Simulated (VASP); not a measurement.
# HgTe (P3_121) in VASP: single point with PBE

Aim: the single point of HgTe with PBE.

All numbers are computed with VASP 6.6.1; they aren't measurements. Logs are shortened: lines on timing, memory, paths and dates and some standing lists are left out, and cuts for length are marked.

**1. The cell of the first run**

Symmetry: P3_121, No. 152, trigonal system. Conventional cell: a = 4.726 Å, b = 4.726 Å, c = 10.416 Å, α = 90.00°, β = 90.00°, γ = 120.00°. Within 3.6 Å of Hg (site symmetry 2) lie 4 Te at 2.74 to 3.36 Å. Within 3.6 Å of Te (site symmetry 2) lie 4 Hg at 2.74 to 3.36 Å.

**2. Single point, PBE**

INCAR reads:

```
SYSTEM = HgTe
PREC = Accurate
ENCUT = 520
EDIFF = 1E-7
ISMEAR = 0
SIGMA = 0.02
LREAL = .FALSE.
LASPH = .TRUE.
NELM = 100
ALGO = Normal
ISIF = 2
LWAVE = .FALSE.
LCHARG = .FALSE.
GGA = PE
NBANDS = 36
```

KPOINTS reads:

```
Automatic mesh
0
G
  12 12 4
  0 0 0
```

POSCAR reads:

```
HgTe
1.0
    4.7257519232      0.0000000000      0.0000000000
   -2.3628759616      4.0926212175      0.0000000000
    0.0000000000      0.0000000000     10.4156076796
Hg Te
3 3
Direct
    0.3186779444      0.3186779444      0.0000000000
    0.0000000000      0.6813220556      0.6666666667
    0.6813220556      0.0000000000      0.3333333333
    0.4866017040      0.4866017040      0.5000000000
    0.0000000000      0.5133982960      0.1666666667
    0.5133982960      0.0000000000      0.8333333333
```

Potentials or basis: VASP PAW PBE potentials, release 64 (Hg, Te).

Command:

```
> cat potpaw_PBE.64/Hg/POTCAR potpaw_PBE.64/Te/POTCAR > POTCAR
> mpirun -np 1 vasp_std > vasp.out
```

OUTCAR:

```text
SYSTEM = HgTe
   PREC = Accurate
   ENCUT = 520
   EDIFF = 1E-7
   ISMEAR = 0
   LREAL = .FALSE.
   LASPH = .TRUE.
   NELM = 100
   ISIF = 2
   GGA = PE

 ion  position               nearest neighbor table
   1  0.319  0.319  0.000-   5 2.74   6 2.74   5 3.36   6 3.36   6 3.75   5 3.75
   2  0.000  0.681  0.667-   6 2.74   4 2.74   6 3.36   4 3.36   6 3.75   4 3.75
   3  0.681  0.000  0.333-   5 2.74   4 2.74   5 3.36   4 3.36   5 3.75   4 3.75
   4  0.487  0.487  0.500-   2 2.74   3 2.74   2 3.36   3 3.36   3 3.75   2 3.75
   5  0.000  0.513  0.167-   3 2.74   1 2.74   3 3.36   1 3.36   3 3.75   1 3.75
   6  0.513  0.000  0.833-   2 2.74   1 2.74   2 3.36   1 3.36   2 3.75   1 3.75

  LATTYP: Found a hexagonal cell.
 ALAT       =     4.7257519232
 C/A-ratio  =     2.2040106736

  Lattice vectors:

 A1 = (   4.7257519232,   0.0000000000,   0.0000000000)
 A2 = (  -2.3628759616,   4.0926212175,   0.0000000000)
 A3 = (   0.0000000000,   0.0000000000,  10.4156076796)

Analysis of symmetry for initial positions (statically):
=====================================================================
 Subroutine PRICEL returns:
 Original cell was already a primitive cell.

 Routine SETGRP: Setting up the symmetry group for a
 hexagonal supercell.

 Subroutine GETGRP returns: Found  6 space group operations
 (whereof  2 operations were pure point group operations)
 out of a pool of 24 trial point group operations.

The static configuration has the point symmetry C_2 .
 The point group associated with its full space group is D_3 .

Analysis of symmetry for dynamics (positions and initial velocities):
=====================================================================
 Subroutine PRICEL returns:
 Original cell was already a primitive cell.

 Routine SETGRP: Setting up the symmetry group for a
 hexagonal supercell.

 Subroutine GETGRP returns: Found  6 space group operations
 (whereof  2 operations were pure point group operations)
 out of a pool of 24 trial point group operations.

The dynamic configuration has the point symmetry C_2 .
 The point group associated with its full space group is D_3 .

 Subroutine INISYM returns: Found  6 space group operations
 (whereof  2 operations are pure point group operations),
 and found     1 'primitive' translations

----------------------------------------------------------------------------------------

                                     Primitive cell

  volume of cell :     201.4453

  direct lattice vectors                    reciprocal lattice vectors
     4.725751923  0.000000000  0.000000000     0.211606537  0.122171091  0.000000000
    -2.362875962  4.092621217  0.000000000     0.000000000  0.244342182  0.000000000
     0.000000000  0.000000000 10.415607680     0.000000000  0.000000000  0.096009761

  length of vectors
     4.725751923  4.725751923 10.415607680     0.244342182  0.244342182  0.096009761

  position of ions in fractional coordinates (direct lattice)
     0.318677944  0.318677944  0.000000000
     0.000000000  0.681322056  0.666666667
     0.681322056  0.000000000  0.333333333
     0.486601704  0.486601704  0.500000000
     0.000000000  0.513398296  0.166666667
     0.513398296  0.000000000  0.833333333

  ion indices of the primitive-cell ions
   primitive index   ion index
                 1           1
                 2           2
                 3           3
                 4           4
                 5           5
                 6           6

----------------------------------------------------------------------------------------

 KPOINTS: Automatic mesh

Automatic generation of k-mesh.
 Grid dimensions read from file:
 generate k-points for:   12   12    4

 Generating k-lattice:

  Cartesian coordinates                     Fractional coordinates (reciprocal lattice)
     0.017633878  0.010180924  0.000000000     0.083333333  0.000000000  0.000000000
     0.000000000  0.020361849  0.000000000     0.000000000  0.083333333  0.000000000
     0.000000000  0.000000000  0.024002440     0.000000000  0.000000000  0.250000000

  Length of vectors
     0.020361849  0.020361849  0.024002440

  Shift w.r.t. Gamma in fractional coordinates (k-lattice)
     0.000000000  0.000000000  0.000000000

 Subroutine IBZKPT returns following result:
 ===========================================

 Found     69 irreducible k-points:

 Following reciprocal coordinates:
            Coordinates               Weight
  0.000000  0.000000  0.000000      1.000000
  0.083333 -0.000000  0.000000      6.000000
  0.166667 -0.000000  0.000000      6.000000
  0.250000  0.000000  0.000000      6.000000
  0.333333 -0.000000  0.000000      6.000000
  0.416667  0.000000  0.000000      6.000000
[... 16 lines left out ...]
  0.166667 -0.000000  0.250000      6.000000
  0.000000  0.166667  0.250000      6.000000
 [... further k-points ...]
   k-points           NKPTS =     69   k-points in BZ     NKDIM =     69   number of bands    NBANDS=     36
   number of dos      NEDOS =    301   number of ions     NIONS =      6
   total plane-waves  NPLWV = 103680
   dimension x,y,z NGX =    36 NGY =   36 NGZ =   80
   dimension x,y,z NGXF=    72 NGYF=   72 NGZF=  160
   ions per type =               3   3
   NGX,Y,Z   is equivalent  to a cutoff of  12.66, 12.66, 12.77 a.u.
   NGXF,Y,Z  is equivalent  to a cutoff of  25.33, 25.33, 25.54 a.u.
 SYSTEM =  HgTe
   PREC   = accura    normal or accurate (medium, high low for compatibility)
   ISTART =      0    job   : 0-new  1-cont  2-samecut
   ICHARG =      2    charge: 1-file 2-atom 10-const
   ISPIN  =      1    spin polarized calculation?
   LNONCOLLINEAR =      F non collinear calculations
   LSORBIT =      F    spin-orbit coupling
   LASPH  =      T    aspherical Exc in radial PAW
   ENCUT  =  520.0 eV  38.22 Ry    6.18 a.u.   8.79  8.79 19.37*2*pi/ulx,y,z
   NELM   =    100;   NELMIN=  2; NELMDL= -5     # of ELM steps
   EDIFF  = 0.1E-06   stopping-criterion for ELM
   LREAL  =      F    real-space projection
   EDIFFG = 0.1E-05   stopping-criterion for IOM
   NSW    =      0    number of steps for IOM
   IBRION =     -1    ionic relax: 0-MD 1-quasi-New 2-CG
   NFREE  =      0    steps in history (QN), initial steepest desc. (CG)
   ISIF   =      2    stress and relaxation
   ISYM   =      2    0-nonsym 1-usesym 2-fastsym
   POTIM  = 0.5000    time-step for ionic-motion
   TEBEG  =    0.0;   TEEND  =   0.0 temperature during run
   PSTRESS=    0.0 pullay stress
   NELECT =      54.0000    total number of electrons
   NUPDOWN=      -1.0000    fix difference up-down
   EMIN   =  10.00;   EMAX   =-10.00  energy-range for DOS
   EFERMI =   0.00;   METHOD = LEGACY
   ISMEAR =     0;   SIGMA  =   0.02  broadening in eV -4-tet -1-fermi 0-gaus
   EFERMI_NEDOS =   21; number of points for ismear=-14 and -15
   IALGO  =     38    algorithm
   IMIX   =      4    mixing-type and parameters
     AMIX     =   0.40;   BMIX     =  1.00
     AMIX_MAG =   1.60;   BMIX_MAG =  1.00
  volume/ion in A,a.u.               =      33.57       226.57
  Fermi-wavevector in a.u.,A,eV,Ry     =   1.055570  1.994738 15.159994  1.114228
  Thomas-Fermi vector in A             =   2.190773
   LORBIT       =      0    0 simple, 1 ext, 2 COOP (PROOUT), +10 PAW based schemes
   GGA     = PE    functional components
   LHFCALC =     F    Hartree Fock is set to
   AEXX    =    0.0000 exact exchange contribution
   IVDW    =     0    specifies the selected vdW correction
   LEPSILON=     F    determine dielectric tensor
   LRPA    =     F    only Hartree local field effects (RPA)
 non-spin polarized calculation
 Gauss-broadening in eV      SIGMA  =   0.02
  energy-cutoff  :      520.00
  volume of cell :      201.45
 maximum number of plane-waves:      5456
   NGX = 17   NGY = 17   NGZ = 39

 number of electron      54.0000005 magnetization

 Free energy of the ion-electron system (eV)
  ---------------------------------------------------
  ext. energy  EPLUGINS =         0.00000000
  ---------------------------------------------------
  free energy    TOTEN  =       -10.59730101 eV

  energy without entropy =      -10.59730101  energy(sigma->0) =      -10.59730101

 E-fermi :   3.0791     XC(G=0):  -8.9655

 val. band max:        2.9550834784   @ k =   0.0000   0.0000   0.5000
 cond. band min:       3.5365875098   @ k =   0.0000   0.0000   0.0000
 fundamental gap:      0.5815040314
 Fermi energy:         3.0790741675

 k-point     1 :       0.0000    0.0000    0.0000
  band No.  band energies     occupation
      1      -8.7383      2.00000
      2      -7.9286      2.00000
      3      -7.9286      2.00000
      4      -4.1956      2.00000
      5      -4.1956      2.00000
      6      -3.9258      2.00000
[... 28 lines left out ...]
     35       7.4812      0.00000
     36       8.2513      0.00000

 k-point     2 :       0.0833   -0.0000    0.0000
  band No.  band energies     occupation
      1      -8.7078      2.00000
      2      -7.9245      2.00000
      3      -7.9164      2.00000
      4      -4.2036      2.00000
      5      -4.2002      2.00000
      6      -3.9204      2.00000
[... 28 lines left out ...]
     35       7.6022      0.00000
     36       8.3996      0.00000

 k-point     3 :       0.1667   -0.0000    0.0000
  band No.  band energies     occupation
      1      -8.6205      2.00000
      2      -7.9152      2.00000
      3      -7.8826      2.00000
      4      -4.2162      2.00000
      5      -4.2043      2.00000
      6      -3.9088      2.00000
[... 28 lines left out ...]
     35       7.6928      0.00000
     36       8.1984      0.00000
[... 742 lines left out ...]
 k-point    23 :       0.1667   -0.0000    0.2500
  band No.  band energies     occupation
      1      -8.5686      2.00000
      2      -8.1682      2.00000
      3      -7.6660      2.00000
      4      -4.4017      2.00000
      5      -4.0375      2.00000
      6      -3.8912      2.00000
[... 28 lines left out ...]
     35       7.7536      0.00000
     36       7.9291      0.00000

 k-point    24 :       0.0000    0.1667    0.2500
  band No.  band energies     occupation
      1      -8.5644      2.00000
      2      -8.1796      2.00000
      3      -7.6570      2.00000
      4      -4.4023      2.00000
      5      -4.0323      2.00000
      6      -3.9201      2.00000
[... 28 lines left out ...]
     35       7.8491      0.00000
     36       8.3670      0.00000

 [... further k-points ...]

------------------------ aborting loop because EDIFF is reached ----------------------------------------

  FORCE on cell =-STRESS in cart. coord.  units (eV):
  Direction    XX          YY          ZZ          XY          YZ          ZX
  --------------------------------------------------------------------------------------
  -------------------------------------------------------------------------------------
  Total        0.1637983      0.1637983      0.1210940      0.0000000      0.0000000      0.0000000
  in kB        1.3027556      1.3027556      0.9631103      0.0000000      0.0000000      0.0000000
  external PRESSURE =       1.1895405 kB  Pullay stress =       0.0000000 kB

 VOLUME and BASIS-vectors are now :
 -----------------------------------------------------------------------------
  energy-cutoff  :      520.00
  volume of cell :      201.45
      direct lattice vectors                 reciprocal lattice vectors
     4.725751923  0.000000000  0.000000000     0.211606537  0.122171091  0.000000000
    -2.362875962  4.092621217  0.000000000     0.000000000  0.244342182  0.000000000
     0.000000000  0.000000000 10.415607680     0.000000000  0.000000000  0.096009761

 POSITION                                       TOTAL-FORCE (eV/Angst)
 -----------------------------------------------------------------------------------
      0.75300      1.30423      0.00000         0.002218      0.003842      0.000000
     -1.60988      2.78839      6.94374         0.002218     -0.003842     -0.000000
      3.21976      0.00000      3.47187        -0.004437     -0.000000      0.000000
      1.14978      1.99148      5.20780        -0.013544     -0.023458      0.000000
     -1.21310      2.10114      1.73593        -0.013544      0.023458      0.000000
      2.42619      0.00000      8.67967         0.027087     -0.000000      0.000000
 -----------------------------------------------------------------------------------
    total drift:                                0.000001      0.000002      0.000000

  FREE ENERGIE OF THE ION-ELECTRON SYSTEM (eV)
  ---------------------------------------------------
  free  energy   TOTEN  =       -10.5973010089 eV

  energy  without entropy=      -10.5973010089  energy(sigma->0) =      -10.59730101
```

It took 4.9 min on 1 thread of Intel Xeon 6975P-C (Granite Rapids), shared host; peak memory 0.58 GiB.

What came out:

| Item | Value |
| --- | --- |
| Free energy | -10.5973 eV |
| Pressure | 0.1 GPa |
| Largest force | 0.027 eV/Å |
| Band gap on the k mesh | 0.58 eV, indirect (least direct gap 0.72 eV) |

Forces on the atoms (eV/Å):
```
Hg   0.002  0.004  0.000
Hg   0.002 -0.004  0.000
Hg  -0.004  0.000  0.000
Te  -0.014 -0.023  0.000
Te  -0.014  0.023  0.000
Te   0.027  0.000  0.000
```

Levels at points of the mesh, in eV from the valence-band top:
```tsv
k point	band 24	band 25	band 26	band 27	band 28	band 29	band 30	band 31
(0.00, 0.00, 0.00)	-1.20	-0.19	-0.19	-0.14	0.58	2.11	2.11	3.07
(0.50, 0.00, 0.00)	-1.93	-1.25	-1.01	-0.83	0.86	1.58	1.80	2.63
(0.00, 0.00, 0.50)	-1.25	-0.29	-0.29	0.00	1.40	1.40	2.17	2.51
(0.50, 0.00, 0.50)	-1.94	-1.84	-1.01	-0.71	1.02	1.61	2.46	2.59
```

Caveat: spin-orbit coupling is left out, which moves the levels of the heavy elements. A k mesh can miss the band edges.
